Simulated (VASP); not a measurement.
**CmAs: single point with PBE+U**

CmAs:

```
Cm As
1.0
     0.00000    3.02717    3.02717
     3.02717    0.00000    3.02717
     3.02717    3.02717    0.00000
Cm As
1 1
Direct
  0.50000 0.50000 0.50000
  0.00000 0.00000 0.00000
```

```yaml
Program: VASP 6.6.1
Task: single point
Functional: PBE
Potentials_or_basis: VASP PAW PBE potentials, release 64 (Cm, As)
Cutoff: 500 eV
k_mesh: 4 × 4 × 4
Occupations: gaussian, width 0.05 eV
Spin: collinear spin
Starting_moments: "[7.0, 0.0] μB"
Hubbard_terms: Cm f U = 2.0 eV
Dipole_correction: no
Further_INCAR_settings: ALGO = Normal; EDIFF = 1e-06; NBANDS = 22
```

The pressure is -2.7 GPa, the band gap on the k mesh is zero (filled and empty bands overlap) and the net moment is 7.00 μB per cell. The site moments are Cm +6.83; As -0.09 μB. The valence electrons inside the program's atomic spheres are Cm 16.05; As 2.84.

Levels at points of the mesh, in eV from the Fermi level:
Spin up:
| k point | band 12 | band 13 | band 14 | band 15 | band 16 | band 17 | band 18 | band 19 |
| --- | --- | --- | --- | --- | --- | --- | --- | --- |
| (0.00, 0.00, 0.00) | -3.60 | 0.96 | 0.96 | 0.96 | 1.16 | 1.16 | 1.16 | 2.07 |
| (0.50, 0.00, 0.00) | -3.60 | -3.58 | -2.05 | -2.05 | 3.68 | 3.68 | 3.71 | 3.93 |
| (0.50, 0.50, 0.00) | -3.63 | -2.13 | -0.64 | -0.12 | -0.12 | 2.56 | 3.22 | 4.60 |
Spin down:
```csv
k point,band 6,band 7,band 8,band 9,band 10,band 11
"(0.00, 0.00, 0.00)",-0.29,-0.29,-0.29,1.85,2.11,2.11
"(0.50, 0.00, 0.00)",-4.08,-1.77,-1.77,1.70,1.95,1.95
"(0.50, 0.50, 0.00)",-1.84,-0.69,-0.69,0.12,2.06,2.06
```

Eigenvalues of the final occupation matrices:
```
    site  spin  trace                         eigenvalues
site 1 f     1   6.90  0.98 0.98 0.98 0.99 0.99 0.99 0.99
site 1 f     2   0.11  0.00 0.01 0.01 0.01 0.03 0.03 0.03
```

Wall time 120 s on 1 thread of Intel Xeon 8259CL, on a shared host, peak memory 0.23 GiB.

Caveat: the k points lie up to 0.45 Å⁻¹ apart, too coarse for converged energies and pressures of a metal; the magnetic or orbital state may not be the lowest; spin-orbit coupling is left out, which moves the levels of the heavy elements; the U is typed as a test and isn't derived for this compound.
